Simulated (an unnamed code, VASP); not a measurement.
**InP in VASP and in the unnamed code**

The input INCAR:

```
SYSTEM = InP
PREC = Accurate
ENCUT = 520
EDIFF = 1E-6
ISMEAR = 0
SIGMA = 0.01
LREAL = .FALSE.
LASPH = .TRUE.
NELM = 60
ALGO = Normal
ISIF = 2
LWAVE = .FALSE.
LCHARG = .TRUE.
LELF = .TRUE.
LVHAR = .TRUE.
NBANDS = 16
```

File KPOINTS:

```
regular mesh
0
G
  4 4 4
  0 0 0
```

Contents of POSCAR:

```
InP
1.0
    0.0081000000      3.0755200000      2.9481400000
    2.9108200000      0.0869400000      2.8693000000
    2.9355600000      3.0214200000      0.0622000000
In P
1 1
Direct
    0.9929800000      0.0345700000      0.9994200000
    0.2163400000      0.2740300000      0.2830000000
```

Input for the unnamed code:

```yaml
crystal:
  lattice:
    - [0.0081, 3.07552, 2.94814]
    - [2.91082, 0.08694, 2.8693]
    - [2.93556, 3.02142, 0.0622]
  atoms:
    - { symbol: In, position: [0.99298, 0.03457, 0.99942] }
    - { symbol: P, position: [0.21634, 0.27403, 0.283] }
basis:
  ecutwfc: 540.0
  xc_grid: 2
kpoints:
  mp_grid:
    grid: [4, 4, 4]
hamiltonian:
  xc: lda
scf:
  convergence:
    dr2_threshold: 1.0e-09
  occupations:
    method: fixed
output:
  forces: true
  stress: true
```

Alike in both runs: task single point; functional LDA; k mesh 4 × 4 × 4; no spin polarisation.

|  | VASP | unnamed code |
| --- | --- | --- |
| version | VASP 6.6.1 | unnamed code |
| potentials or method | VASP PAW LDA potentials, release 64 (In_d, P), cutoff 520 eV | plane waves, PAW |
| occupations | gaussian, width 0.01 eV | fixed |
| valence electrons in the cell | 18 | 18 |

|  | VASP | unnamed code | unnamed code less VASP |
| --- | --- | --- | --- |
| pressure (GPa) | -0.3 | -0.3 | -0.01 |
| traceless stress, the component that is largest in VASP (GPa) | -4.75 | -4.75 | +0.005 |
| rms of the force components (eV/Å) | 0.740 | 0.743 | +0.0039 |

LDA's correlation is that of Perdew and Zunger in VASP and of Perdew and Wang (1992) in the unnamed code. Atom by atom the forces differ by 0.004 eV/Å (rms over components). The unnamed code's warnings: stress scf threshold loose.

The k mesh is coarse, so the values compare programs but aren't converged.
